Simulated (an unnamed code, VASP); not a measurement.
## Two plane-wave programs on Si

```
Si
1.0
    -1.84091    1.84091    0.97430
     1.84091   -1.84091    0.97430
     1.84091    1.84091   -0.97430
Si
2
Direct
  0.62500 0.87500 0.75000
  0.37500 0.12500 0.25000
```

Alike in both runs: task single point; functional PBE; k mesh 18 × 18 × 18; occupations fermi-dirac, width 0.1 eV; no spin polarisation.

|  | VASP | unnamed code |
| --- | --- | --- |
| version | VASP 6.6.1 | unnamed code |
| potentials or method | VASP PAW PBE potentials, release 64 (Si) | PAW with other files of the unnamed code's library (level accurate), scalar-relativistic |
| plane-wave cutoff (eV) | 520 | 420 |
| valence electrons in the cell | 8 | 8 |

The unnamed code gave:

- pressure (GPa): 492.2
- traceless stress, the component that is largest in VASP (GPa): 0.29

**Question.** What did VASP give for the same quantities?

**Answer.** Pressure (GPa): 492.5; traceless stress, the component that is largest in VASP (GPa): -0.11.

Both programs put the cell under a high pressure, so it lies far from rest at this level.

Noted on VASP's run: the cell as given lies far from equilibrium.

Time and hardware:

|  | VASP | unnamed code |
| --- | --- | --- |
| wall time | not given | 3.9 s |
| run on | 1 core | 1 thread |
| processor | Intel Xeon 6975P-C (Granite Rapids) | Intel Xeon Platinum 8488C (Sapphire Rapids) |
| launch command | `mpirun -np 1 vasp_std > vasp.out` | `dft run input.yaml --threads 1 --pin off --max-ram 2048MiB --backend cpu --events-out ev --progress --plain --runs-dir out` |

Each time is that of a single run on a host shared with other jobs, which can slow it. A run may also have computed things that aren't shown. The unnamed code was a development build.
